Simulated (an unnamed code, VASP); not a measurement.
**NaB in VASP and in the unnamed code**

```
CELL_PARAMETERS angstrom
5.93497 0.00000 0.00000
0.00000 3.14647 0.00000
-1.87865 0.00000 6.75446
ATOMIC_POSITIONS crystal
Na 0.71855 0.50000 0.87376
Na 0.29377 0.50000 0.62922
Na 0.72356 0.50000 0.26249
Na 0.25888 0.50000 0.23922
B 0.36356 0.00000 0.96751
B 0.10021 0.00000 0.83601
B 0.64747 0.00000 0.53647
B 0.89401 0.00000 0.65533
```

Change from the starting cell: the structure that the rattled cell fell into.

Alike in both runs: task single point; functional PBE; k mesh 4 × 6 × 4; occupations gaussian, width 0.1 eV; no spin polarisation.

```csv
,VASP,unnamed code
version,VASP 6.6.1,unnamed code
potentials or method,"VASP PAW PBE potentials, release 64 (Na_pv, B), cutoff 520 eV","scalar-relativistic, plane waves, PAW"
valence electrons in the cell,40,48
```

The unnamed code gave:

| Property | Result |
| --- | --- |
| gap on the k mesh at the Fermi level (eV) | none |
| pressure (GPa) | 6.1 |
| traceless stress, the component that is largest in VASP (GPa) | 2.99 |
| rms of the force components (eV/Å) | 0.893 |

Task: What did VASP give for the same quantities?

Result: gap on the k mesh at the Fermi level (eV): none; pressure (GPa): 6.2; traceless stress, the component that is largest in VASP (GPa): 2.98; rms of the force components (eV/Å): 0.895.

Atom by atom the forces differ by 0.005 eV/Å (rms over components). A gap of «none» marks a metal or a gap that the smearing closes. With one functional, cell and mesh, what is left measures potentials, basis and numerics. VASP's potentials hold 40 valence electrons a cell and the unnamed code's 48, so a difference there can come from the potentials and not from the codes.

Cost of the runs:

- unnamed code: 13 s of wall time on 1 thread of an Arm Neoverse V1, started by `dft run input.yaml --threads 1 --pin off --max-ram 2560MiB --backend cpu --events-out ev --progress --plain --runs-dir out`.

Each time is that of a single run on a shared host, so it is rough. A time includes anything else that the run computed. The unnamed code was a development build.
